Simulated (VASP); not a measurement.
# Zn24O23 (a cell with a defect) in VASP: further runs, part 3 of 3

VASP 6.6.1.

## Step 5: Single point, PBE, collinear spin (atoms taken out, then relaxed in part)

Input file INCAR:

```
SYSTEM = Zn24O23
ALGO = Normal
EDIFF = 1E-6
ENCUT = 520
GGA = PE
ISIF = 2
ISMEAR = 0
ISPIN = 2
LASPH = .TRUE.
LCHARG = .FALSE.
LORBIT = 11
LREAL = Auto
LUSENCCL = .FALSE.
LWAVE = .FALSE.
MAGMOM = 0.75 0 0 0 0 0 0 0 0 0 0 0 0 0 0 0 0.75 0 0 0 0 0.75 0.75 0 0 0 0 0 0 0 0 0 0 0 0 0 0 0 0 0 0 0 0 0 0 0 0
NBANDS = 246
NELECT = 425.0
NELM = 150
PREC = Accurate
SIGMA = 0.01
```

Input file KPOINTS:

```
Automatic mesh
0
Gamma
  2 2 2
  0.5 0.5 0.5
```

Input file POSCAR:

```
Zn24O23
1.0
   -3.2793907958      5.6800714764      5.2932332175
   -3.2793907959     -5.6800714763      5.2932332175
    6.5587815918     -0.0000000001      5.2932332175
Zn O
24 23
Direct
    0.3232730792      0.6566064125      0.4899397459
    0.6672533379      0.4988407513      0.3328329046
    0.0001529613      0.8323984770      0.6686494455
    0.1655074179      0.4994995712      0.8339200046
    0.4990651437      0.8353161121      0.1668196280
    0.1661662379      0.0005866713      0.3321740846
    0.5019827788      0.3334862947      0.6657318103
    0.8350726436      0.6668537062      0.0007548373
    0.8340881706      0.1684059769      0.5001870395
    0.3335203729      0.1674215039      0.0017393102
    0.6663585010     -0.0003081657      0.8330251676
    0.0003454788      0.3336788121      0.1670121455
    0.3332853567      0.4986783443      0.1656909607
    0.6684571754      0.3324824390      0.0010498984
   -0.0009757060      0.6666186901      0.3320116776
    0.1653450110      0.3323576273      0.4999520234
    0.5030833208      0.6588803548      0.8465080743
    0.1667814522      0.8344424899      0.0015850870
    0.5011091565      0.1682517537      0.3334481189
    0.8349184203      0.5001147855      0.6677758232
    0.8343832317      0.0017905087      0.1658157723
    0.3255470214      0.0131747410      0.6697499874
    0.6798414077      0.8364166541      0.4922136881
   -0.0008508944      0.1677165650      0.8351238420
    0.7915098502      0.6265889568      0.4609576628
    0.1273662415      0.9588905199      0.7929588153
    0.2932556234      0.6276243294      0.9581765168
    0.6255571866      0.9596254819      0.2940329082
    0.2942909961      0.1248431835      0.4599222901
    0.6262921486      0.4606995749      0.7922238532
    0.9596314801      0.7940945171      0.1270334927
    0.9603668260      0.2929648134      0.6274278505
    0.4607611838      0.2937001593      0.1262981468
    0.7922992970      0.1256326303      0.9589659637
    0.1275232197      0.4608565531      0.2941898864
    0.4604178622      0.6276061989      0.2934790866
    0.7935353135      0.4603334254      0.1263919837
    0.1268124199      0.7937511955      0.4609395322
    0.2942728656      0.4601457532      0.6270845288
    0.6259012522      0.7929737734      0.9591599871
    0.2932261688      0.9603459419      0.1266420133
    0.6270126086      0.2933086800      0.4598928354
    0.9599753467      0.6265595021      0.7936792752
    0.9597253170      0.1268686468      0.2936667587
    0.4596404401      0.1258266538      0.7925679189
    0.7924933205      0.9592345856      0.6263071068
    0.1270000920      0.2930586504      0.9602019801
```

Started as:

```bash
$ cat potpaw_PBE.64/Zn/POTCAR potpaw_PBE.64/O/POTCAR > POTCAR
$ mpirun -np 1 vasp_std > vasp.out
```

It took 4.5 min on 1 × NVIDIA H100 80GB with 1 thread of AMD EPYC 7R13 (Zen 3), shared host; peak memory 1.8 GiB.

Results (log left out):

```
Free energy                                           : -207.1294 eV
Largest force                                         : 0.057 eV/Å
Net moment                                            : 1.00 μB per cell
Site moments                                          : Zn +0.03, +0.00, -0.00, +0.01, +0.04 (each value once); O +0.02, +0.01 (each value once) μB
Valence electrons inside the program's atomic spheres : Zn 10.77, 10.79, 10.78 (each value once); O 4.98, 4.99 (each value once)
```

Forces on the atoms (eV/Å):
```
Zn   0.000  0.000  0.045
Zn  -0.001 -0.001  0.003
Zn  -0.003 -0.007 -0.001
Zn   0.000  0.001  0.003
Zn  -0.004  0.006 -0.001
Zn   0.001 -0.001  0.003
Zn   0.007  0.001 -0.001
Zn   0.000 -0.005 -0.002
Zn   0.004  0.003 -0.002
Zn  -0.004  0.002 -0.002
Zn   0.000  0.000 -0.002
Zn   0.000  0.000  0.005
Zn  -0.003 -0.006  0.007
Zn  -0.006 -0.005  0.001
Zn   0.007  0.000  0.007
Zn  -0.004  0.006  0.007
Zn  -0.047 -0.028 -0.016
Zn   0.000  0.001 -0.003
Zn   0.001  0.000 -0.003
Zn  -0.001  0.000 -0.003
Zn   0.008 -0.002  0.001
Zn  -0.001  0.055 -0.016
Zn   0.048 -0.026 -0.016
Zn  -0.002  0.008  0.001
O    0.008  0.019 -0.012
O    0.019 -0.008 -0.009
O    0.013 -0.017 -0.012
O   -0.017 -0.013 -0.009
O   -0.021 -0.003 -0.012
O   -0.003  0.021 -0.009
O   -0.004 -0.004  0.000
O    0.005 -0.002  0.000
O   -0.001  0.005  0.000
O    0.000  0.000 -0.005
O    0.000  0.000 -0.005
O   -0.018  0.011 -0.001
O   -0.003 -0.001  0.000
O    0.000 -0.021 -0.001
O    0.019  0.010 -0.001
O   -0.004  0.001  0.024
O   -0.002 -0.002 -0.003
O   -0.001  0.003 -0.003
O    0.003  0.000 -0.003
O    0.003 -0.002  0.000
O    0.003  0.003  0.024
O    0.001 -0.004  0.024
O    0.000  0.004  0.000
```

Levels at points of the mesh, in eV from the Fermi level:
Spin up:
```tsv
k point	band 209	band 210	band 211	band 212	band 213	band 214	band 215	band 216	band 217	band 218
(0.25, 0.25, 0.25)	-1.59	-1.56	-1.16	-1.16	-0.12	1.23	2.28	2.42	2.97	3.25
```
Spin down:
```
           k point  band 208  band 209  band 210  band 211  band 212  band 213  band 214  band 215  band 216  band 217
(0.25, 0.25, 0.25)     -1.61     -1.57     -1.54     -1.15     -1.14      0.25      1.43      2.39      2.53      3.04
```

Caveat: the cell carries a net charge on a neutralising background, which shifts energy and pressure; the cell differs from its parent crystal (atoms taken out, then relaxed in part); the cell is charged against a uniform background, so pressure and absolute levels hang on convention.

## Step 6: Single point, PBE, collinear spin (atoms taken out, then relaxed in part)

Input file INCAR:

```
PREC = Accurate
ENCUT = 520
EDIFF = 1E-6
ISMEAR = 0
SIGMA = 0.01
LREAL = Auto
LASPH = T
NELM = 150
ALGO = Normal
ISIF = 2
LWAVE = F
LCHARG = T
ISPIN = 2
MAGMOM = 0.25 0 0 0 0 0 0 0 0 0 0 0 0 0 0 0 0.25 0 0 0 0 0.25 0.25 0 0 0 0 0 0 0 0 0 0 0 0 0 0 0 0 0 0 0 0 0 0 0 0
LORBIT = 11
GGA = PE
LELF = T
LVHAR = T
NELECT = 425.0
NBANDS = 246
LUSENCCL = F
```

Input file KPOINTS:

```
Automatic mesh
0
Gamma
  3 3 3
```

Input file POSCAR:

```
Zn24O23
1.0
   -3.2793907958      5.6800714764      5.2932332175
   -3.2793907959     -5.6800714763      5.2932332175
    6.5587815918     -0.0000000001      5.2932332175
Zn O
24 23
Direct
    0.3203439671      0.6536773004      0.4870106338
    0.6673621465      0.4985725925      0.3325315161
    0.0002551153      0.8321942898      0.6690774802
    0.1652392592      0.4991981827      0.8340288132
    0.4988609565      0.8357441469      0.1669217820
    0.1658648494      0.0006954798      0.3319059258
    0.5024108136      0.3335884487      0.6655276232
    0.8357398860      0.6667853673      0.0009086126
    0.8342419459      0.1690732194      0.5001187007
    0.3334520340      0.1675752792      0.0024065527
    0.6660854323     -0.0005812344      0.8327520990
    0.0002289548      0.3335622882      0.1668956215
    0.3330471165      0.4980566450      0.1657497334
    0.6689032344      0.3317444211      0.0014402209
   -0.0009169332      0.6663804498      0.3313899783
    0.1647233117      0.3324164001      0.4997137832
    0.5043972606      0.6548098285      0.8526793126
    0.1667983411      0.8345898245      0.0019527393
    0.5012564912      0.1686194060      0.3334650077
    0.8352860727      0.5001316744      0.6679231579
    0.8347735542      0.0022365677      0.1650777545
    0.3214764952      0.0193459793      0.6710639273
    0.6860126460      0.8377305940      0.4881431619
   -0.0015889122      0.1681068876      0.8355699011
    0.7918098030      0.6259297152      0.4608433646
    0.1266003015      0.9589191130      0.7935997844
    0.2925963818      0.6275100312      0.9584764697
    0.6255857796      0.9602664511      0.2932669682
    0.2941766979      0.1251431363      0.4592630485
    0.6269331178      0.4599336349      0.7922524463
    0.9596454902      0.7943204159      0.1270580105
    0.9603913439      0.2929788235      0.6276537492
    0.4609870826      0.2937246772      0.1263121569
    0.7918773225      0.1252106559      0.9585439892
    0.1274594485      0.4607927819      0.2941261152
    0.4605653063      0.6274769059      0.2929007055
    0.7936166391      0.4602501702      0.1261982996
    0.1262340388      0.7938986396      0.4608102393
    0.2941435726      0.4595673721      0.6272319730
    0.6262967850      0.7930800238      0.9595511207
    0.2931904090      0.9604425640      0.1266923997
    0.6271092307      0.2933590663      0.4598570756
    0.9600257330      0.6265237423      0.7937758973
    0.9595316330      0.1269499725      0.2935835035
    0.4597466904      0.1262177873      0.7929634516
    0.7928844540      0.9596301183      0.6264133571
    0.1269168368      0.2928649663      0.9602833058
```

Potentials or basis: VASP PAW PBE potentials, release 64 (Zn, O).

Started as:

```bash
$ cat potpaw_PBE.64/Zn/POTCAR potpaw_PBE.64/O/POTCAR > POTCAR
$ mpirun -np 1 vasp_std > vasp.out
```

Run time: 11 min. Hardware: 1 × NVIDIA H100 80GB with 1 thread of AMD EPYC 7R13 (Zen 3), shared host; peak memory 2.3 GiB.

It converged, with:

```yaml
Free_energy: -207.1472 eV
Largest_force: 0.055 eV/Å
Net_moment: 0.48 μB per cell
Valence_electrons_inside_the_program's_atomic_spheres: Zn 10.78, 10.79 (each value once); O 4.99, 4.98 (each value once)
```

Forces on the atoms (eV/Å):
```
Zn   0.000  0.000  0.026
Zn  -0.001 -0.008  0.000
Zn  -0.009 -0.003  0.002
Zn  -0.007  0.005  0.000
Zn   0.002  0.010  0.002
Zn   0.008  0.003  0.000
Zn   0.008 -0.006  0.002
Zn   0.005 -0.010  0.000
Zn   0.006  0.009  0.000
Zn  -0.011  0.001  0.000
Zn   0.000  0.000 -0.010
Zn   0.000  0.000  0.007
Zn  -0.005 -0.002  0.001
Zn  -0.003 -0.001 -0.005
Zn   0.004 -0.003  0.001
Zn   0.001  0.005  0.001
Zn  -0.041 -0.036 -0.006
Zn   0.001  0.002 -0.002
Zn   0.001 -0.002 -0.002
Zn  -0.002  0.000 -0.002
Zn   0.002 -0.002 -0.005
Zn  -0.010  0.054 -0.006
Zn   0.052 -0.018 -0.006
Zn   0.001  0.003 -0.005
O    0.009  0.011 -0.014
O    0.019 -0.003 -0.014
O    0.005 -0.014 -0.014
O   -0.012 -0.015 -0.014
O   -0.014  0.003 -0.014
O   -0.007  0.018 -0.014
O    0.000 -0.002  0.001
O    0.002  0.001  0.001
O   -0.002  0.001  0.001
O    0.000  0.000  0.003
O    0.000  0.000  0.008
O   -0.021  0.005  0.016
O   -0.006 -0.008  0.003
O    0.006 -0.021  0.016
O    0.015  0.016  0.016
O    0.000  0.002  0.008
O    0.003  0.003 -0.002
O    0.001 -0.004 -0.002
O   -0.004  0.001 -0.002
O    0.010 -0.001  0.003
O    0.002  0.000  0.008
O   -0.001 -0.001  0.008
O   -0.004  0.009  0.003
```

Levels at points of the mesh, in eV from the Fermi level:
Spin up:
| k point | band 210 | band 211 | band 212 | band 213 | band 214 | band 215 | band 216 | band 217 |
| --- | --- | --- | --- | --- | --- | --- | --- | --- |
| (0.00, 0.00, 0.00) | -1.39 | -1.32 | -1.32 | -1.05 | 0.97 | 2.47 | 2.48 | 2.48 |
Spin down:
```tsv
k point	band 209	band 210	band 211	band 212	band 213	band 214	band 215	band 216
(0.00, 0.00, 0.00)	-2.01	-1.39	-1.32	-1.32	-0.94	1.20	2.55	2.56
```

Caveat: the cell carries a net charge on a neutralising background, which shifts energy and pressure; the cell differs from its parent crystal (atoms taken out, then relaxed in part); the cell is charged against a uniform background, so pressure and absolute levels hang on convention.
